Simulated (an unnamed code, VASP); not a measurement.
One calculation of LaSi2Ru3, two programs

```
CELL_PARAMETERS angstrom
5.61515 0.00000 0.00000
-2.80757 4.86286 0.00000
0.00000 0.00000 3.59390
ATOMIC_POSITIONS crystal
La 0.00000 0.00000 0.00000
Si 0.33333 0.66667 0.00000
Si 0.66667 0.33333 0.00000
Ru 0.00000 0.50000 0.50000
Ru 0.50000 0.50000 0.50000
Ru 0.50000 0.00000 0.50000
```

Alike in both runs: functional PBEsol; k mesh 10 × 10 × 12; occupations fermi-dirac, width 0.15 eV; no spin polarisation.

The unnamed code relaxed the structure, and its values are those at the end. VASP's run is a single point on that final structure, the one shown.

|  | VASP | unnamed code |
| --- | --- | --- |
| version | VASP 6.6.1 | unnamed code |
| potentials or method | VASP PAW PBE potentials, release 64 (La, Si, Ru_pv) | scalar-relativistic, plane waves, PAW |
| plane-wave cutoff (eV) | 500 | 420 |
| valence electrons in the cell | 61 | 67 |

|  | VASP | unnamed code | unnamed code less VASP |
| --- | --- | --- | --- |
| gap on the k mesh at the Fermi level (eV) | none | none | - |
| pressure (GPa) | 0.1 | 0.0 | -0.08 |

VASP's potentials were made for PBE, not for PBEsol. A gap of «none» marks a metal or a gap that the smearing closes. The functional is the same, so the differences come from potentials, cutoffs and numerics. VASP's potentials hold 61 valence electrons a cell and the unnamed code's 67, so a difference there can come from the potentials and not from the codes.

Spin-orbit coupling is off throughout.

Cost of the runs:

- unnamed code: 8.7 s of wall time on 8 threads of an Intel Xeon 6975P-C (Granite Rapids), started by `dft run input.yaml --threads 8 --pin off --max-ram 20480MiB --backend cpu --events-out ev --progress --plain --runs-dir out`.

Each time is that of a single run on a shared host, so it is rough. The unnamed code's time covers its whole relaxation, of 5 steps. The unnamed code was a development build.
